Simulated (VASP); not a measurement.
LuBi, 2 atoms in the cell. The typed cell holds 2 atoms: a = 4.437 Å, b = 4.249 Å, c = 4.295 Å, α = 62.10°, β = 61.58°, γ = 63.29°. 

* Program: VASP 6.6.1
* Task: single point
* Functional: r2SCAN
* Potentials or basis: VASP PAW PBE potentials, release 64 (Lu, Bi_d)
* Cutoff: 520 eV
* k mesh: 5 × 6 × 6
* Occupations: gaussian, width 0.1 eV
* Spin: no spin polarisation
* Dipole correction: no
* Further INCAR settings: ALGO = Normal; EDIFF = 1e-06; NBANDS = 27

Potentials or basis: VASP PAW PBE potentials, release 64 (Lu, Bi_d).

Launch:

```bash
$ cat potpaw_PBE.64/Lu/POTCAR potpaw_PBE.64/Bi_d/POTCAR > POTCAR
$ cp INCAR.step1 INCAR
$ mpirun -np 1 vasp_std > vasp.out
$ cp INCAR.step2 INCAR
$ mpirun -np 1 vasp_std > vasp.out
```

Hardware: 1 thread of Intel(R) Xeon(R) 6975P-C (Granite Rapids), with other jobs on the host.

Problem. Estimate the wall time of this run.

Solution. Wall time 3 min on 1 thread of Intel(R) Xeon(R) 6975P-C (Granite Rapids), with other jobs on the host, peak memory 0.31 GiB. Counts: k points 92.
